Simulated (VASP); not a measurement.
# MgB2 (P6/mmm) in VASP: a series of runs, part 2 of 2

VASP 6.6.1. Earlier steps stand in the parts before.

### Step 4. Single point, PBE+D3(BJ) (9.86 Å³/atom)

This run uses another cell than the first one, of 9.86 Å³/atom.

The input, INCAR:

```
PREC     = Accurate       # precision mode
ENCUT    = 600            # plane-wave cutoff, eV
EDIFF    = 1E-6           # SCF threshold, eV
ISMEAR   = 0              # smearing method
SIGMA    = 0.1            # smearing width, eV
LREAL    = False          # projectors in reciprocal space
LASPH    = True           # aspherical terms in the spheres
NELM     = 120            # most SCF steps
ALGO     = Normal         # electronic algorithm
ISIF     = 2              # what is computed and relaxed
LWAVE    = False          # write WAVECAR
LCHARG   = False          # write CHGCAR
GGA      = PE             # functional
IVDW     = 12             # dispersion correction
NBANDS   = 11             # bands
GGA_COMPAT= False
```

The input, KPOINTS:

```
Automatic mesh
0
Gamma
  15 15 12
```

The input, POSCAR:

```
MgB2
1.0
    3.0925968023      0.0000000000      0.0000000000
   -1.5462984012      2.6782673945      0.0000000000
    0.0000000000      0.0000000000      3.5724292201
Mg B
1 2
Direct
    0.0000000000      0.0000000000      0.0000000000
    0.3333333333      0.6666666667      0.5000000000
    0.6666666667      0.3333333333      0.5000000000
```

Potentials or basis: VASP PAW PBE potentials, release 64 (Mg, B).

Started as:

```
$ cat potpaw_PBE.64/Mg/POTCAR potpaw_PBE.64/B/POTCAR > POTCAR
$ mpirun -np 1 vasp_std > vasp.out
```

OUTCAR:

```text
PREC = Accurate
   ENCUT = 600
   EDIFF = 1E-6
   ISMEAR = 0
   LREAL = False
   LASPH = True
   NELM = 120
   ISIF = 2
   GGA = PE
   IVDW = 12
 IVDW          = 12

 ion  position               nearest neighbor table
   1  0.000  0.000  0.000-   2 2.53   3 2.53   2 2.53   3 2.53   3 2.53   3 2.53   2 2.53   2 2.53
                             3 2.53   3 2.53   2 2.53   2 2.53
   2  0.333  0.667  0.500-   3 1.79   3 1.79   3 1.79   1 2.53   1 2.53   1 2.53   1 2.53   1 2.53
                             1 2.53
   3  0.667  0.333  0.500-   2 1.79   2 1.79   2 1.79   1 2.53   1 2.53   1 2.53   1 2.53   1 2.53
                             1 2.53

  LATTYP: Found a hexagonal cell.
 ALAT       =     3.0925968023
 C/A-ratio  =     1.1551551814

  Lattice vectors:

 A1 = (   3.0925968023,   0.0000000000,   0.0000000000)
 A2 = (  -1.5462984012,   2.6782673945,   0.0000000000)
 A3 = (   0.0000000000,   0.0000000000,   3.5724292201)

Analysis of symmetry for initial positions (statically):
=====================================================================
 Subroutine PRICEL returns:
 Original cell was already a primitive cell.

 Routine SETGRP: Setting up the symmetry group for a
 hexagonal supercell.
[... 185 lines left out ...]
      7      11.4660      0.00000
      8      13.1881      0.00000
      9      14.9707      0.00000
     10      17.7276      0.00000
     11      21.0643      0.00000
[... 309 lines left out ...]
 k-point    24 :       0.4000    0.2000    0.0000
  band No.  band energies     occupation
      1      -2.8648      2.00000
      2      -2.1673      2.00000
      3       0.7939      2.00000
      4       5.8578      0.00000
      5       7.7815      0.00000
      6      10.5502      0.00000
      7      10.9860      0.00000
      8      12.9792      0.00000
      9      14.4517      0.00000
     10      16.7018      0.00000
     11      18.7304      0.00000

 [... further k-points ...]

------------------------ aborting loop because EDIFF is reached ----------------------------------------

 Edisp (eV)   -0.83053

 E8    (eV) :    -0.3212

  FORCE on cell =-STRESS in cart. coord.  units (eV):
  Direction    XX          YY          ZZ          XY          YZ          ZX
  --------------------------------------------------------------------------------------
  -------------------------------------------------------------------------------------
  Total      -1.50643    -1.50643    -1.53115     0.00000    -0.00000     0.00000
  in kB     -81.56794   -81.56794   -82.90620     0.00000    -0.00000     0.00000
  external pressure =      -82.01 kB  Pullay stress =        0.00 kB

 VOLUME and BASIS-vectors are now :
 -----------------------------------------------------------------------------
  energy-cutoff  :      600.00
  volume of cell :       29.59
      direct lattice vectors                 reciprocal lattice vectors
     3.092596802  0.000000000  0.000000000     0.323352853  0.186687857  0.000000000
    -1.546298401  2.678267395  0.000000000     0.000000000  0.373375714  0.000000000
     0.000000000  0.000000000  3.572429220     0.000000000  0.000000000  0.279921571

 POSITION                                       TOTAL-FORCE (eV/Angst)
 -----------------------------------------------------------------------------------
      0.00000      0.00000      0.00000         0.000000      0.000000     -0.000000
     -0.00000      1.78551      1.78621        -0.000000     -0.000000      0.000000
      1.54630      0.89276      1.78621         0.000000      0.000000     -0.000000
 -----------------------------------------------------------------------------------
    total drift:                                0.000000      0.000000     -0.000000

  FREE ENERGIE OF THE ION-ELECTRON SYSTEM (eV)
  ---------------------------------------------------
  free  energy   TOTEN  =       -16.1492104347 eV

  energy  without entropy=      -16.1457001494  energy(sigma->0) =      -16.14745529
```

OSZICAR:

```text
N       E                     dE             d eps       ncg     rms          rms(c)
DAV:   1     0.749344894765E+01    0.74934E+01   -0.40839E+03  4358   0.688E+02
DAV:   2    -0.162965797079E+02   -0.23790E+02   -0.22290E+02  5255   0.114E+02
DAV:   3    -0.170133547125E+02   -0.71678E+00   -0.71410E+00  5382   0.167E+01
DAV:   4    -0.170153642777E+02   -0.20096E-02   -0.20093E-02  4769   0.963E-01
DAV:   5    -0.170153730492E+02   -0.87715E-05   -0.87712E-05  5214   0.665E-02    0.522E+00
DAV:   6    -0.155591117500E+02    0.14563E+01   -0.18682E+00  4730   0.622E+00    0.245E+00
DAV:   7    -0.153231706957E+02    0.23594E+00   -0.93665E-01  4871   0.439E+00    0.760E-01
DAV:   8    -0.153269585153E+02   -0.37878E-02   -0.89340E-02  4716   0.164E+00    0.358E-01
DAV:   9    -0.153187508005E+02    0.82077E-02   -0.19958E-02  4644   0.635E-01    0.648E-02
DAV:  10    -0.153186849259E+02    0.65875E-04   -0.11064E-03  5133   0.187E-01    0.240E-02
DAV:  11    -0.153186784493E+02    0.64765E-05   -0.56556E-05  4681   0.447E-02    0.339E-03
DAV:  12    -0.153186780587E+02    0.39066E-06   -0.36887E-06  4694   0.942E-03
   1 F= -.16149210E+02 E0= -.16147455E+02  d E =-.351029E-02
```

Run time: 83 s. Hardware: 1 thread of AMD EPYC (Zen 3), shared host; peak memory 0.2 GiB.

Results:

```
Free energy                : -16.1492 eV
Pressure                   : -8.2 GPa
Band gap on the k mesh     : zero (bands 4 and 5 overlap by 3.68 eV)
Dispersion energy per atom : -0.277 eV
```

Stress tensor (GPa, compression positive):
```
-8.16  0.00  0.00
 0.00 -8.16  0.00
 0.00  0.00 -8.29
```

Levels at points of the mesh, in eV from the Fermi level:
| k point | band 1 | band 2 | band 3 | band 4 | band 5 | band 6 | band 7 | band 8 |
| --- | --- | --- | --- | --- | --- | --- | --- | --- |
| (0.00, 0.00, 0.00) | -12.30 | -3.00 | 0.41 | 0.41 | 1.43 | 6.34 | 6.34 | 8.06 |
| (0.00, 0.00, 0.50) | -11.09 | -7.35 | 0.75 | 0.75 | 6.66 | 6.66 | 7.97 | 9.52 |

Caveat: the cell stands under tension.

### Step 5. Single point, PBE+D3(BJ) (8.75 Å³/atom)

This run uses another cell than the first one, of 8.75 Å³/atom.

The input, INCAR:

```
SYSTEM = MgB2
ALGO = Normal
EDIFF = 1E-6
ENCUT = 600
GGA = PE
GGA_COMPAT = .FALSE.
ISIF = 2
ISMEAR = 0
IVDW = 12
LASPH = .TRUE.
LCHARG = .FALSE.
LREAL = .FALSE.
LWAVE = .FALSE.
NBANDS = 11
NELM = 120
PREC = Accurate
SIGMA = 0.1
```

The input, KPOINTS:

```
k-points
0
G
  15 15 12
  0 0 0
```

The input, POSCAR:

```
MgB2
1.0
    2.9986847183      0.0000000000      0.0000000000
   -1.4993423591      2.5969371439      0.0000000000
    0.0000000000      0.0000000000      3.3695399780
Mg B
1 2
Direct
    0.0000000000      0.0000000000      0.0000000000
    0.3333333333      0.6666666667      0.5000000000
    0.6666666667      0.3333333333      0.5000000000
```

Started as:

```
$ cat potpaw_PBE.64/Mg/POTCAR potpaw_PBE.64/B/POTCAR > POTCAR
$ mpirun -np 1 vasp_std > vasp.out
```

Run time: 24 s. Hardware: 1 thread of Intel Xeon 8481C, shared host; peak memory 0.21 GiB.

The run converged. Its results:

| Quantity | Value |
| --- | --- |
| Free energy | -16.1448 eV |
| Pressure | 10.2 GPa |
| Band gap on the k mesh | zero (bands 4 and 5 overlap by 4.19 eV) |
| Dispersion energy per atom | -0.313 eV |

Stress tensor (GPa, compression positive):
```
10.28  0.00  0.00
 0.00 10.28  0.00
 0.00  0.00 10.05
```

Levels at points of the mesh, in eV from the Fermi level:
```
           k point  band 2  band 3  band 4  band 5  band 6  band 7
(0.00, 0.00, 0.00)   -2.96    0.34    0.34    2.18    6.58    6.58
(0.00, 0.00, 0.50)   -7.87    0.80    0.80    6.88    6.88    8.37
```

Caveat: the cell stands under pressure.

### Step 6. Summary

```csv
task,cell,smearing,gap on the mesh (eV),pressure (GPa)
relaxation of shape and atoms at fixed volume,"relaxed from a = 2.966, b = 2.966, c = 3.333 Å, angles 90.0, 90.0, 120.0°, 3 atoms",gaussian 0.1 eV,none,16.6
single point,"a = 3.048, b = 3.048, c = 3.469 Å, angles 90.0, 90.0, 120.0°, 3 atoms",fermi-dirac 0.15 eV,none,-0.3
single point,"a = 3.093, b = 3.093, c = 3.572 Å, angles 90.0, 90.0, 120.0°, 3 atoms",gaussian 0.1 eV,none,-8.2
single point,"a = 2.999, b = 2.999, c = 3.370 Å, angles 90.0, 90.0, 120.0°, 3 atoms",gaussian 0.1 eV,none,10.2
```

Alike in all rows: level PBE+D3(BJ); potentials or basis VASP PAW PBE potentials, release 64 (Mg, B); no spin polarisation; k mesh 15 × 15 × 12; cutoff (eV) 600.

Caveats: the cell stands under tension (at least some runs); the cell stands under pressure (at least some runs).

Total energies depend on the potentials used, so only differences within one code and one set of settings carry meaning.
